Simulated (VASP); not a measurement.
# LaI2 in VASP: further runs, part 2 of 2

VASP 6.6.1. The steps go on from the part before.

## 3. Single point, r2SCAN

The input, POSCAR:

```
LaI2
1.0
    4.3424080172      0.0000000000      0.0000000000
   -2.1712040086      3.7606356565      0.0000000000
    0.0000000000      0.0000000000     20.1621000000
La I
1 2
Direct
    0.0000000000      0.0000000000      0.5000000000
    0.3333333333      0.6666666667      0.6032160927
    0.3333333333      0.6666666667      0.3967839073
```

The input, INCAR.step1:

```
  PREC = Accurate
  ENCUT = 440
  ISMEAR = -1
  SIGMA = 0.03
  LREAL = F
  LASPH = T
  NELM = 200
  LDIPOL = T
  IDIPOL = 3
  DIPOL = 0.5 0.5 0.500
  EFIELD = -0.3
  NBANDS = 20
  GGA = PE
  ALGO = Normal
  EDIFF = 1E-5
  LWAVE = T
  LCHARG = F
  GGA_COMPAT = F
  LMAXMIX = 6
  NELMDL = -8
```

The input, INCAR.step2:

```
  PREC = Accurate
  ENCUT = 440
  EDIFF = 1E-6
  ISMEAR = -1
  SIGMA = 0.03
  LREAL = F
  LASPH = T
  NELM = 200
  ALGO = Normal
  ISIF = 2
  LWAVE = F
  LCHARG = F
  LDIPOL = T
  IDIPOL = 3
  DIPOL = 0.5 0.5 0.500
  METAGGA = R2SCAN
  LMIXTAU = T
  EFIELD = -0.3
  NBANDS = 20
  ISTART = 1
  GGA_COMPAT = F
  LMAXMIX = 6
```

The input, KPOINTS:

```
regular mesh
0
Gamma
  9 9 1
```

Potentials or basis: VASP PAW PBE potentials, release 64 (La, I).

Command:

```bash
$ cat potpaw_PBE.64/La/POTCAR potpaw_PBE.64/I/POTCAR > POTCAR
$ cp INCAR.step1 INCAR
$ mpirun -np 1 vasp_std > vasp.out
$ cp INCAR.step2 INCAR
$ mpirun -np 1 vasp_std > vasp.out
```

OUTCAR:

```text
PREC = Accurate
   ENCUT = 440
   EDIFF = 1E-6
   ISMEAR = -1
   LREAL = F
   LASPH = T
   NELM = 200
   ISIF = 2
   METAGGA = R2SCAN
   ISTART = 1

 ion  position               nearest neighbor table
   1  0.000  0.000  0.500-   2 3.26   3 3.26   2 3.26   3 3.26   2 3.26   3 3.26
   2  0.333  0.667  0.603-   1 3.26   1 3.26   1 3.26
   3  0.333  0.667  0.397-   1 3.26   1 3.26   1 3.26

  LATTYP: Found a hexagonal cell.
 ALAT       =     4.3424080172
 C/A-ratio  =     4.6430689885

[... 459 lines left out ...]
  FORCE on cell =-STRESS in cart. coord.  units (eV):
  Direction    XX          YY          ZZ          XY          YZ          ZX
  --------------------------------------------------------------------------------------
  -------------------------------------------------------------------------------------
  Total        0.0011256      0.0011256     -0.0443830      0.0000000      0.0000000      0.0000000
  in kB        0.0054775      0.0054775     -0.2159731      0.0000000      0.0000000      0.0000000
  external PRESSURE =      -0.0683394 kB  Pullay stress =       0.0000000 kB

 VOLUME and BASIS-vectors are now :
 -----------------------------------------------------------------------------
  energy-cutoff  :      440.00
  volume of cell :      329.25
      direct lattice vectors                 reciprocal lattice vectors
     4.342408017  0.000000000  0.000000000     0.230286974  0.132956246  0.000000000
    -2.171204009  3.760635656  0.000000000     0.000000000  0.265912492  0.000000000
     0.000000000  0.000000000 20.162100000     0.000000000  0.000000000  0.049598008

 POSITION                                       TOTAL-FORCE (eV/Angst)
 -----------------------------------------------------------------------------------
      0.00000      0.00000     10.08105         0.000000     -0.000000      0.097137
     -0.00000      2.50709     12.16210         0.000000     -0.000000     -0.048156
     -0.00000      2.50709      8.00000        -0.000000      0.000000     -0.048981
 -----------------------------------------------------------------------------------
    total drift:                                0.000001     -0.000000      0.000354

  FREE ENERGIE OF THE ION-ELECTRON SYSTEM (eV)
  ---------------------------------------------------
  free  energy   TOTEN  =       -83.6090508855 eV

  energy  without entropy=      -83.5932031333  energy(sigma->0) =      -83.60112701

 vacuum level on the upper side and lower side of the slab         5.759         1.656
```

OUTCAR.step1:

```text
PREC = Accurate
   ENCUT = 440
   ISMEAR = -1
   LREAL = F
   LASPH = T
   NELM = 200
   GGA = PE
   EDIFF = 1E-5
   NELMDL = -8

[... 490 lines left out ...]
     -0.00000      2.50709     12.16210        -0.000000      0.000000     -0.048169
     -0.00000      2.50709      8.00000         0.000000     -0.000000     -0.038973
 -----------------------------------------------------------------------------------
    total drift:                                0.000000     -0.000000     -0.000259

  FREE ENERGIE OF THE ION-ELECTRON SYSTEM (eV)
  ---------------------------------------------------
  free  energy   TOTEN  =       -12.1211645437 eV

  energy  without entropy=      -12.1046515203  energy(sigma->0) =      -12.11290803

 vacuum level on the upper side and lower side of the slab         5.339         1.261
```

OSZICAR.step1:

```text
N       E                     dE             d eps       ncg     rms          rms(c)
DAV:   1     0.251073229742E+03    0.25107E+03   -0.74648E+03   480   0.864E+02
DAV:   2     0.439658794859E+02   -0.20711E+03   -0.19500E+03   748   0.208E+02
DAV:   3    -0.879069057952E+01   -0.52757E+02   -0.51599E+02   632   0.130E+02
[... 15 lines left out ...]
DAV:  19    -0.121211159579E+02   -0.67777E-04   -0.79800E-06   424   0.153E-02    0.462E-03
DAV:  20    -0.121211301835E+02   -0.14226E-04   -0.20044E-06   344   0.112E-02    0.391E-03
DAV:  21    -0.121211460185E+02   -0.15835E-04   -0.29148E-06   296   0.995E-03    0.885E-04
DAV:  22    -0.121211562233E+02   -0.10205E-04   -0.81997E-07   248   0.710E-03    0.198E-03
DAV:  23    -0.121211645437E+02   -0.83204E-05   -0.49454E-07   288   0.561E-03
   1 F= -.12121165E+02 E0= -.12112908E+02  d E =-.165130E-01
```

Wall time 17 min (1 thread of Intel Xeon 8259CL, shared host); peak memory 0.43 GiB.

Results:

```yaml
Free_energy: -83.6091 eV
Largest_force: 0.097 eV/Å
Band_gap_on_the_k_mesh: zero (an odd number of electrons rules out a gap without spin polarisation)
```

Forces on the atoms (eV/Å):
```
La   0.000  0.000  0.097
I    0.000  0.000 -0.048
I    0.000  0.000 -0.049
```

Caveat: the PAW data sets were made with another functional, which shifts forces and pressure a little; spin-orbit coupling is left out, which moves the levels of the heavy elements; an odd number of electrons without spin polarisation forces a metal; a magnetic or distorted state may lie lower.

## 4. Single point, r2SCAN

POSCAR is that of step 3.

The input, INCAR.step1:

```
SYSTEM = LaI2
PREC     = Accurate       ! precision mode
ENCUT    = 440            ! plane-wave cutoff, eV
ISMEAR   = -1             ! smearing method
SIGMA    = 0.03           ! smearing width, eV
LREAL    = .FALSE.        ! projectors in reciprocal space
LASPH    = .TRUE.         ! aspherical terms in the spheres
NELM     = 200            ! most SCF steps
LDIPOL   = .TRUE.       
IDIPOL   = 3            
DIPOL    = 0.5 0.5 0.500
NBANDS   = 20             ! bands
EFIELD   = -0.3         
GGA      = PE             ! functional
ALGO     = Normal         ! electronic algorithm
EDIFF    = 1E-5           ! SCF threshold, eV
LWAVE    = .TRUE.         ! write WAVECAR
LCHARG   = .FALSE.        ! write CHGCAR
GGA_COMPAT= .FALSE.      
LMAXMIX  = 6              ! l up to which the mixer works
NELMDL   = -8
```

The input, INCAR.step2:

```
SYSTEM = LaI2
PREC     = Accurate       ! precision mode
ENCUT    = 440            ! plane-wave cutoff, eV
EDIFF    = 1E-6           ! SCF threshold, eV
ISMEAR   = -1             ! smearing method
SIGMA    = 0.03           ! smearing width, eV
LREAL    = .FALSE.        ! projectors in reciprocal space
LASPH    = .TRUE.         ! aspherical terms in the spheres
NELM     = 200            ! most SCF steps
ALGO     = Normal         ! electronic algorithm
ISIF     = 2              ! what is computed and relaxed
LWAVE    = .FALSE.        ! write WAVECAR
LCHARG   = .FALSE.        ! write CHGCAR
LDIPOL   = .TRUE.       
IDIPOL   = 3            
DIPOL    = 0.5 0.5 0.500
METAGGA  = R2SCAN         ! meta-GGA
LMIXTAU  = .TRUE.       
NBANDS   = 20             ! bands
EFIELD   = -0.3         
ISTART   = 1            
GGA_COMPAT= .FALSE.      
LMAXMIX  = 6              ! l up to which the mixer works
```

The input, KPOINTS:

```
regular mesh
0
G
  9 9 1
  0 0 0
```

Potentials or basis: VASP PAW PBE potentials, release 64 (La, I).

Command:

```bash
$ cat potpaw_PBE.64/La/POTCAR potpaw_PBE.64/I/POTCAR > POTCAR
$ cp INCAR.step1 INCAR
$ mpirun -np 1 vasp_std > vasp.out
$ cp INCAR.step2 INCAR
$ mpirun -np 1 vasp_std > vasp.out
```

OUTCAR:

```text
SYSTEM = LaI2
   PREC = Accurate
   ENCUT = 440
   EDIFF = 1E-6
   ISMEAR = -1
   LREAL = .FALSE.
   LASPH = .TRUE.
   NELM = 200
   ISIF = 2
   METAGGA = R2SCAN
   ISTART = 1

 ion  position               nearest neighbor table
   1  0.000  0.000  0.500-   2 3.26   3 3.26   2 3.26   3 3.26   2 3.26   3 3.26
   2  0.333  0.667  0.603-   1 3.26   1 3.26   1 3.26
   3  0.333  0.667  0.397-   1 3.26   1 3.26   1 3.26

  LATTYP: Found a hexagonal cell.
 ALAT       =     4.3424080172
 C/A-ratio  =     4.6430689885

[... 460 lines left out ...]
  Direction    XX          YY          ZZ          XY          YZ          ZX
  --------------------------------------------------------------------------------------
  -------------------------------------------------------------------------------------
  Total        0.0011256      0.0011256     -0.0443830      0.0000000      0.0000000      0.0000000
  in kB        0.0054775      0.0054775     -0.2159731      0.0000000      0.0000000      0.0000000
  external PRESSURE =      -0.0683394 kB  Pullay stress =       0.0000000 kB

 VOLUME and BASIS-vectors are now :
 -----------------------------------------------------------------------------
  energy-cutoff  :      440.00
  volume of cell :      329.25
      direct lattice vectors                 reciprocal lattice vectors
     4.342408017  0.000000000  0.000000000     0.230286974  0.132956246  0.000000000
    -2.171204009  3.760635656  0.000000000     0.000000000  0.265912492  0.000000000
     0.000000000  0.000000000 20.162100000     0.000000000  0.000000000  0.049598008

 POSITION                                       TOTAL-FORCE (eV/Angst)
 -----------------------------------------------------------------------------------
      0.00000      0.00000     10.08105         0.000000     -0.000000      0.097137
     -0.00000      2.50709     12.16210         0.000000     -0.000000     -0.048156
     -0.00000      2.50709      8.00000        -0.000000      0.000000     -0.048981
 -----------------------------------------------------------------------------------
    total drift:                                0.000001     -0.000000      0.000354

  FREE ENERGIE OF THE ION-ELECTRON SYSTEM (eV)
  ---------------------------------------------------
  free  energy   TOTEN  =       -83.6090508855 eV

  energy  without entropy=      -83.5932031333  energy(sigma->0) =      -83.60112701

 vacuum level on the upper side and lower side of the slab         5.759         1.656
```

OUTCAR.step1:

```text
SYSTEM = LaI2
   PREC = Accurate
   ENCUT = 440
   ISMEAR = -1
   LREAL = .FALSE.
   LASPH = .TRUE.
   NELM = 200
[... 494 lines left out ...]
     -0.00000      2.50709     12.16210        -0.000000      0.000000     -0.048169
     -0.00000      2.50709      8.00000         0.000000     -0.000000     -0.038973
 -----------------------------------------------------------------------------------
    total drift:                                0.000000     -0.000000     -0.000259

  FREE ENERGIE OF THE ION-ELECTRON SYSTEM (eV)
  ---------------------------------------------------
  free  energy   TOTEN  =       -12.1211645437 eV

  energy  without entropy=      -12.1046515203  energy(sigma->0) =      -12.11290803

 vacuum level on the upper side and lower side of the slab         5.339         1.261
```

OSZICAR.step1:

```text
N       E                     dE             d eps       ncg     rms          rms(c)
DAV:   1     0.251073229742E+03    0.25107E+03   -0.74648E+03   480   0.864E+02
DAV:   2     0.439658794859E+02   -0.20711E+03   -0.19500E+03   748   0.208E+02
DAV:   3    -0.879069057952E+01   -0.52757E+02   -0.51599E+02   632   0.130E+02
[... 15 lines left out ...]
DAV:  19    -0.121211159579E+02   -0.67777E-04   -0.79800E-06   424   0.153E-02    0.462E-03
DAV:  20    -0.121211301835E+02   -0.14226E-04   -0.20044E-06   344   0.112E-02    0.391E-03
DAV:  21    -0.121211460185E+02   -0.15835E-04   -0.29148E-06   296   0.995E-03    0.885E-04
DAV:  22    -0.121211562233E+02   -0.10205E-04   -0.81997E-07   248   0.710E-03    0.198E-03
DAV:  23    -0.121211645437E+02   -0.83204E-05   -0.49454E-07   288   0.561E-03
   1 F= -.12121165E+02 E0= -.12112908E+02  d E =-.165130E-01
```

Wall time 17 min (1 thread of Intel Xeon 8259CL, shared host); peak memory 0.43 GiB.

What came out:

```yaml
Free_energy: -83.6091 eV
Largest_force: 0.097 eV/Å
Band_gap_on_the_k_mesh: zero (an odd number of electrons rules out a gap without spin polarisation)
```

Forces in eV/Å, atoms in the order of the input:
```
La   0.000  0.000  0.097
I    0.000  0.000 -0.048
I    0.000  0.000 -0.049
```

Caveat: the PAW data sets were made with another functional, which shifts forces and pressure a little; spin-orbit coupling is left out, which moves the levels of the heavy elements; an odd number of electrons without spin polarisation forces a metal; a magnetic or distorted state may lie lower.
